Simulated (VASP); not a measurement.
A run of VASP 6.6.1 is set up as follows.

The input POSCAR:

```
GaN
1.0
    3.2154448851      0.0000000000      0.0000000000
   -1.6077224425      2.7846569550      0.0000000000
    0.0000000000      0.0000000000     22.7800000000
Ga N
1 1
Direct
    0.3333333333      0.6666666667      0.3316305752
    0.6666666667      0.3333333333      0.3315914014
```

File INCAR.step1:

```
  PREC = Accurate
  ENCUT = 580
  ISMEAR = 0
  SIGMA = 0.04
  LREAL = F
  LASPH = T
  NELM = 120
  LDIPOL = T
  IDIPOL = 3
  DIPOL = 0.5 0.5 0.332
  NBANDS = 16
  GGA = PE
  ALGO = Normal
  EDIFF = 1E-5
  LWAVE = T
  LCHARG = F
  GGA_COMPAT = F
  NELMDL = -8
```

File INCAR.step2:

```
  PREC = Accurate
  ENCUT = 580
  EDIFF = 1E-6
  ISMEAR = 0
  SIGMA = 0.04
  LREAL = F
  LASPH = T
  NELM = 120
  ALGO = Normal
  ISIF = 2
  LWAVE = F
  LCHARG = F
  LDIPOL = T
  IDIPOL = 3
  DIPOL = 0.5 0.5 0.332
  METAGGA = R2SCAN
  LMIXTAU = T
  LUSE_VDW = T
  IVDW_NL = 2
  BPARAM = 11.95
  CPARAM = 0.0093
  NBANDS = 16
  ISTART = 1
  GGA_COMPAT = F
```

The input KPOINTS:

```
Automatic mesh
0
Gamma
  12 12 1
```

Potentials or basis: VASP PAW PBE potentials, release 64 (Ga_d, N).

The run is started by

```sh
$ cat potpaw_PBE.64/Ga_d/POTCAR potpaw_PBE.64/N/POTCAR > POTCAR
$ cp INCAR.step1 INCAR
$ mpirun -np 1 vasp_std > vasp.out
$ cp INCAR.step2 INCAR
$ mpirun -np 1 vasp_std > vasp.out
```

(1) What does it give for the largest force?

(2) Predict the band gap on the k mesh.

Answers

(1) 0.008 eV/Å.

(2) 2.53 eV (least direct gap 2.77 eV).

Caveat: the PAW data sets were made with another functional, which shifts forces and pressure a little.

Run time: the VASP run behind this (2 atoms in its input) took 18 min of wall time on one MPI rank of Intel Xeon 8481C. The host was shared with other jobs.
